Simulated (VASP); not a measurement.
# WSe2 in VASP: a series of runs

The runs below take WSe2 through single point, with r2SCAN.

Everything below comes from runs of VASP 6.6.1. Logs are shortened: lines on timing, memory, paths and dates and some standing lists are left out, and cuts for length are marked.

## 1. The cell of the first run

The cell holds a slab with vacuum, 3 atoms: a = 3.318 Å, b = 3.318 Å, c = 16.658 Å, α = 90.00°, β = 90.00°, γ = 120.00°.

## 2. Single point, r2SCAN (atom 2 (Se) moved +0.300 Å towards its neighbour atom 1 (W) at 2.536 Å)

File POSCAR:

```
WSe2
1.0
    3.3179375931      0.0000000000      0.0000000000
   -1.6589687966      2.8734182438      0.0000000000
    0.0000000000      0.0000000000     16.6581424200
W Se
1 2
Direct
    0.0000000000      0.0000000000      0.0000000000
    0.2939053738      0.5878107476      0.0879833834
    0.3333333333      0.6666666667      0.9002134800
```

File INCAR.step1:

```
SYSTEM = WSe2
PREC = Accurate
ENCUT = 520
ISMEAR = 0
SIGMA = 0.05
LREAL = .False.
LASPH = .True.
NELM = 80
NBANDS = 20
GGA = PE
ALGO = Normal
EDIFF = 1E-4
LWAVE = .True.
LCHARG = .False.
```

File INCAR.step2:

```
SYSTEM = WSe2
PREC = Accurate
ENCUT = 520
EDIFF = 1E-6
ISMEAR = 0
SIGMA = 0.05
LREAL = .False.
LASPH = .True.
NELM = 80
ALGO = Normal
ISIF = 2
LWAVE = .False.
LCHARG = .True.
METAGGA = R2SCAN
LMIXTAU = .True.
LELF = .True.
LVHAR = .True.
NBANDS = 20
ISTART = 1
```

File KPOINTS:

```
Automatic mesh
0
Gamma
  12 12 2
  0 0 0
```

Potentials or basis: VASP PAW PBE potentials, release 64 (W_sv, Se).

On the command line:

```sh
> cat potpaw_PBE.64/W_sv/POTCAR potpaw_PBE.64/Se/POTCAR > POTCAR
> cp INCAR.step1 INCAR
> mpirun -np 1 vasp_std > vasp.out
> cp INCAR.step2 INCAR
> mpirun -np 1 vasp_std > vasp.out
```

OUTCAR:

```text
SYSTEM = WSe2
   PREC = Accurate
   ENCUT = 520
   EDIFF = 1E-6
   ISMEAR = 0
   LREAL = .False.
   LASPH = .True.
   NELM = 80
   ISIF = 2
   METAGGA = R2SCAN
   ISTART = 1

 ion  position               nearest neighbor table
   1  0.000  0.000  0.000-   2 2.24   2 2.51   2 2.51   3 2.54   3 2.54   3 2.54
   2  0.294  0.588  0.088-   1 2.24   1 2.51   1 2.51
   3  0.333  0.667  0.900-   1 2.54   1 2.54   1 2.54

  LATTYP: Found a hexagonal cell.
 ALAT       =     3.3179375931
 C/A-ratio  =     5.0206316281

  Lattice vectors:

 A1 = (   3.3179375931,   0.0000000000,   0.0000000000)
 A2 = (  -1.6589687966,   2.8734182438,   0.0000000000)
 A3 = (   0.0000000000,   0.0000000000,  16.6581424200)

Analysis of symmetry for initial positions (statically):
=====================================================================
 Subroutine PRICEL returns:
 Original cell was already a primitive cell.

 Routine SETGRP: Setting up the symmetry group for a
 hexagonal supercell.

 Subroutine GETGRP returns: Found  2 space group operations
 (whereof  2 operations were pure point group operations)
 out of a pool of 24 trial point group operations.

The static configuration has the point symmetry C_1h.

Analysis of symmetry for dynamics (positions and initial velocities):
=====================================================================
 Subroutine PRICEL returns:
 Original cell was already a primitive cell.

 Routine SETGRP: Setting up the symmetry group for a
 hexagonal supercell.

 Subroutine GETGRP returns: Found  2 space group operations
 (whereof  2 operations were pure point group operations)
 out of a pool of 24 trial point group operations.

The dynamic configuration has the point symmetry C_1h.

 Subroutine INISYM returns: Found  2 space group operations
 (whereof  2 operations are pure point group operations),
 and found     1 'primitive' translations

----------------------------------------------------------------------------------------

                                     Primitive cell

  volume of cell :     158.8158

  direct lattice vectors                    reciprocal lattice vectors
     3.317937593  0.000000000  0.000000000     0.301392046  0.174008779  0.000000000
    -1.658968797  2.873418244  0.000000000     0.000000000  0.348017558  0.000000000
     0.000000000  0.000000000 16.658142420     0.000000000  0.000000000  0.060030703

  length of vectors
[... 77 lines left out ...]
   ICHARG =      0    charge: 1-file 2-atom 10-const
   ISPIN  =      1    spin polarized calculation?
   LNONCOLLINEAR =      F non collinear calculations
   LSORBIT =      F    spin-orbit coupling
   LASPH  =      T    aspherical Exc in radial PAW
   ENCUT  =  520.0 eV  38.22 Ry    6.18 a.u.   6.17  6.17 30.97*2*pi/ulx,y,z
   NELM   =     80;   NELMIN=  2; NELMDL=  0     # of ELM steps
   EDIFF  = 0.1E-05   stopping-criterion for ELM
   LREAL  =      F    real-space projection
   EDIFFG = 0.1E-04   stopping-criterion for IOM
   NSW    =      0    number of steps for IOM
   IBRION =     -1    ionic relax: 0-MD 1-quasi-New 2-CG
   NFREE  =      0    steps in history (QN), initial steepest desc. (CG)
   ISIF   =      2    stress and relaxation
   ISYM   =      2    0-nonsym 1-usesym 2-fastsym
   POTIM  = 0.5000    time-step for ionic-motion
   TEBEG  =    0.0;   TEEND  =   0.0 temperature during run
   PSTRESS=    0.0 pullay stress
   NELECT =      26.0000    total number of electrons
   NUPDOWN=      -1.0000    fix difference up-down
   EMIN   =  10.00;   EMAX   =-10.00  energy-range for DOS
   EFERMI =   0.00;   METHOD = LEGACY
   ISMEAR =     0;   SIGMA  =   0.05  broadening in eV -4-tet -1-fermi 0-gaus
   EFERMI_NEDOS =   21; number of points for ismear=-14 and -15
   IALGO  =     38    algorithm
   IMIX   =      4    mixing-type and parameters
     AMIX     =   0.40;   BMIX     =  1.00
     AMIX_MAG =   1.60;   BMIX_MAG =  1.00
  volume/ion in A,a.u.               =      52.94       357.25
  Fermi-wavevector in a.u.,A,eV,Ry     =   0.895574  1.692389 10.912587  0.802053
  Thomas-Fermi vector in A             =   2.017923
   LORBIT       =      0    0 simple, 1 ext, 2 COOP (PROOUT), +10 PAW based schemes
   METAGGA = R2SCAN    functional components
   LHFCALC =     F    Hartree Fock is set to
   AEXX    =    0.0000 exact exchange contribution
   IVDW    =     0    specifies the selected vdW correction
   LEPSILON=     F    determine dielectric tensor
   LRPA    =     F    only Hartree local field effects (RPA)
 non-spin polarized calculation
 Gauss-broadening in eV      SIGMA  =   0.05
  energy-cutoff  :      520.00
  volume of cell :      158.82
 maximum number of plane-waves:      4302
 NGX is ok and might be reduce to    28

 number of electron      25.9999999 magnetization

 Free energy of the ion-electron system (eV)
  ---------------------------------------------------
  ext. energy  EPLUGINS =         0.00000000
  ---------------------------------------------------
  free energy    TOTEN  =       -80.96935401 eV

  energy without entropy =      -80.96935401  energy(sigma->0) =      -80.96935401

 E-fermi :  -0.4632     XC(G=0):  -4.7498

 val. band max:       -0.9125650796   @ k =   0.0000   0.0000   0.5000
 cond. band min:       0.1153840573   @ k =   0.3333   0.3333   0.5000
 fundamental gap:      1.0279491369
 Fermi energy:        -0.4632027237

 k-point     1 :       0.0000    0.0000    0.0000
  band No.  band energies     occupation
      1     -77.0593      2.00000
      2     -40.7375      2.00000
      3     -40.6366      2.00000
      4     -40.5876      2.00000
      5     -16.9516      2.00000
      6     -15.1678      2.00000
[... 541 lines left out ...]
     19       6.4474      0.00000
     20       6.7798      0.00000

 [... further k-points ...]
[... 5 lines left out ...]
  --------------------------------------------------------------------------------------
  -------------------------------------------------------------------------------------
  Total        1.3741566      5.6117697      8.0575142     -0.0000000      5.6561270     -0.0000000
  in kB       13.8628709     56.6130816     81.2864269     -0.0000000     57.0605704     -0.0000000
  external PRESSURE =      50.5874598 kB  Pullay stress =       0.0000000 kB

 VOLUME and BASIS-vectors are now :
 -----------------------------------------------------------------------------
  energy-cutoff  :      520.00
  volume of cell :      158.82
      direct lattice vectors                 reciprocal lattice vectors
     3.317937593  0.000000000  0.000000000     0.301392046  0.174008779  0.000000000
    -1.658968797  2.873418244  0.000000000     0.000000000  0.348017558  0.000000000
     0.000000000  0.000000000 16.658142420     0.000000000  0.000000000  0.060030703

 POSITION                                       TOTAL-FORCE (eV/Angst)
 -----------------------------------------------------------------------------------
      0.00000      0.00000      0.00000         0.000000     -3.851947     -4.526585
     -0.00000      1.68903      1.46564        -0.000000      3.855309      4.985965
     -0.00000      1.91561     14.99588         0.000000     -0.003362     -0.459380
 -----------------------------------------------------------------------------------
    total drift:                                0.000000     -0.000018     -0.000102

  FREE ENERGIE OF THE ION-ELECTRON SYSTEM (eV)
  ---------------------------------------------------
  free  energy   TOTEN  =       -80.9693540146 eV

  energy  without entropy=      -80.9693540146  energy(sigma->0) =      -80.96935401
```

OSZICAR.step1:

```text
N       E                     dE             d eps       ncg     rms          rms(c)
DAV:   1     0.172225156495E+03    0.17223E+03   -0.11993E+04  4120   0.110E+03
DAV:   2    -0.895818186704E+01   -0.18118E+03   -0.17609E+03  4512   0.258E+02
DAV:   3    -0.214617326633E+02   -0.12504E+02   -0.12416E+02  4528   0.637E+01
DAV:   4    -0.216690628771E+02   -0.20733E+00   -0.20699E+00  4356   0.912E+00
DAV:   5    -0.216727379085E+02   -0.36750E-02   -0.36748E-02  4268   0.131E+00    0.241E+01
DAV:   6    -0.209417831430E+02    0.73095E+00   -0.41792E+00  3676   0.132E+01    0.898E+00
DAV:   7    -0.208400633165E+02    0.10172E+00   -0.13661E+00  3860   0.599E+00    0.439E+00
DAV:   8    -0.207811436449E+02    0.58920E-01   -0.30141E-01  4012   0.340E+00    0.724E-01
DAV:   9    -0.207805285683E+02    0.61508E-03   -0.17520E-02  4632   0.805E-01    0.448E-01
DAV:  10    -0.207798346409E+02    0.69393E-03   -0.21806E-03  4108   0.321E-01    0.115E-01
DAV:  11    -0.207795880030E+02    0.24664E-03   -0.31706E-04  4160   0.101E-01    0.979E-02
DAV:  12    -0.207794964169E+02    0.91586E-04   -0.10471E-04  3072   0.591E-02
   1 F= -.20779496E+02 E0= -.20779496E+02  d E =-.378278E-29
```

It took 15 min on 1 thread of AMD EPYC 7R13 (Zen 3), shared host; peak memory 0.49 GiB.

Results:

- Free energy: -80.9694 eV
- Largest force: 6.303 eV/Å
- Band gap on the k mesh: 1.03 eV (least direct gap 1.37 eV)

Forces on the atoms (eV/Å):
```
W    0.000 -3.852 -4.527
Se   0.000  3.855  4.986
Se   0.000 -0.003 -0.459
```

Caveat: the cell differs from its parent crystal (atom 2 (Se) moved +0.300 Å towards its neighbour atom 1 (W) at 2.536 Å); there is no dipole correction, which matters where the two faces differ; the PAW data sets were made with another functional, which shifts forces and pressure a little; spin-orbit coupling is left out, which moves the levels of the heavy elements.

(Continued in part 2 of 2.)
